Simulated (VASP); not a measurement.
Set up this calculation in VASP 6.6.1, as the native input.

```
Task                   : single point
Functional             : LDA
Potentials or basis    : VASP PAW LDA potentials, release 64 (Na_pv, Cl)
Cutoff                 : 500 eV
k mesh                 : 6 × 6 × 4
Occupations            : gaussian, width 0.02 eV
Spin                   : no spin polarisation
Dipole correction      : no
Further INCAR settings : ALGO = Normal; EDIFF = 1e-06; NBANDS = 22
```

The structure of NaCl lies in POSCAR:

```
NaCl
1.0
    3.8635256282      0.0000000000      0.0000000000
    0.0000000000      3.8635256282      0.0000000000
    0.0000000000      0.0000000000      5.4638503069
Na Cl
2 2
Direct
    0.0000000000      0.0000000000      0.0000000000
    0.5000000000      0.5000000000      0.5000000000
    0.5000000000      0.5000000000      0.0000000000
    0.0000000000      0.0000000000      0.5000000000
```

These files were run (other wordings do the same):

INCAR

```
SYSTEM = NaCl
ALGO = Normal
EDIFF = 1E-6
ENCUT = 500
GGA_COMPAT = .FALSE.
ISIF = 2
ISMEAR = 0
LASPH = .TRUE.
LCHARG = .FALSE.
LREAL = .FALSE.
LWAVE = .FALSE.
NBANDS = 22
NELM = 120
PREC = Accurate
SIGMA = 0.02
```

KPOINTS

```
k-points
0
G
  6 6 4
  0 0 0
```

Potentials or basis: VASP PAW LDA potentials, release 64 (Na_pv, Cl).

Command:

```console
$ cat potpaw_LDA.64/Na_pv/POTCAR potpaw_LDA.64/Cl/POTCAR > POTCAR
$ mpirun -np 1 vasp_std > vasp.out
```

Results of the run:

The pressure is 0.0 GPa and the band gap on the k mesh is 5.08 eV.

Run time: 31 s on 1 thread of Intel Xeon 8481C, with other jobs on the host, peak memory 0.17 GiB.
